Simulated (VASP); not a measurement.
Sb, 1 atom in the cell. The structure is tetragonal, space group I4/mmm (No. 139). The conventional cell has a = 3.260 Å, b = 3.260 Å, c = 4.702 Å, α = 90.00°, β = 90.00°, γ = 90.00°. Sb (site symmetry 4/mmm) has 12 Sb at 3.26 to 3.29 Å within 4.3 Å.  This cell differs from its parent crystal: zz strain of +2 %.

```yaml
Program: VASP 6.6.1
Task: electric field gradients
Functional: PBEsol
Potentials_or_basis: VASP PAW PBE potentials, release 64 (Sb)
Cutoff: 400 eV
k_mesh: 14 × 14 × 14
Occupations: fermi-dirac, width 0.03 eV
Spin: no spin polarisation
Dipole_correction: no
Further_INCAR_settings: ALGO = Normal; EDIFF = 1e-08; NBANDS = 8
```

Potentials or basis: VASP PAW PBE potentials, release 64 (Sb).

Run with:

```console
$ cat potpaw_PBE.64/Sb/POTCAR > POTCAR
$ mpirun -np 1 vasp_std > vasp.out
```

Hardware: 1 thread of Intel Xeon 8481C (shared host).

**Question.** Estimate the wall time of this run.

**Answer.** It took 20 s on 1 thread of Intel Xeon 8481C, on a shared host, peak memory 0.16 GiB. Counts: scf iterations 12, k points 244.
